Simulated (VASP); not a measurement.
Input of a VASP 6.6.1 run:

Contents of INCAR:

```
SYSTEM = Al9H
PREC = Accurate
ENCUT = 520
EDIFF = 1E-6
ISMEAR = 0
SIGMA = 0.1
LREAL = .FALSE.
LASPH = .TRUE.
NELM = 100
ALGO = Normal
ISIF = 2
LWAVE = .FALSE.
LCHARG = .FALSE.
LDIPOL = .TRUE.
IDIPOL = 3
DIPOL = 0.5 0.5 0.311
GGA = PE
NBANDS = 25
```

KPOINTS

```
regular mesh
0
G
  9 3 1
  0 0 0
```

The input POSCAR:

```
Al9H
1.0
    2.8543223330      0.0000000000      0.0000000000
   -1.4271611665      9.7033329366      0.0000000000
    0.0000000000      0.0000000000     21.7902708969
Al H
9 1
Direct
    0.5324485604      0.0648971207      0.1835681630
    0.6709687938      0.3419375876      0.2292758741
    0.2986728405      0.5973456810      0.2384174163
    0.9263768872      0.8527537744      0.2475589585
    0.0639738222      0.1277383808      0.2937147080
    0.1995905480      0.4042696935      0.3452583266
    0.8288544886      0.6597110299      0.3524478004
    0.4526361687      0.9111292155      0.3607640453
    0.5925232094      0.1814597089      0.4034034702
    1.2175232094      0.8064597089      0.4575560783
```

Potentials or basis: VASP PAW PBE potentials, release 64 (Al, H).

The run is started by

```sh
$ cat potpaw_PBE.64/Al/POTCAR potpaw_PBE.64/H/POTCAR > POTCAR
$ mpirun -np 1 vasp_std > vasp.out
```

Q: What does it give for the band gap on the k mesh?

A: Zero (bands 14 and 15 overlap by 0.58 eV).

Q: What does it give for the largest force?

A: 1.565 eV/Å.

Forces on the atoms (eV/Å):
```
Al   0.048  0.096  0.044
Al   0.016  0.210 -0.027
Al  -0.021 -0.118 -0.046
Al   0.017 -0.148 -0.123
Al  -0.010  0.001  0.003
Al   0.006  0.093  0.038
Al   0.125 -0.217  0.322
Al  -0.271 -0.383  1.231
Al  -0.009  0.084  0.073
H    0.098  0.382 -1.515
```

Run time: the PBE single point behind this (10 atoms in its input) took 3.2 min of wall time on one MPI rank of AMD EPYC 9R45 (Zen 5). The host was shared with other jobs, which can slow a run.
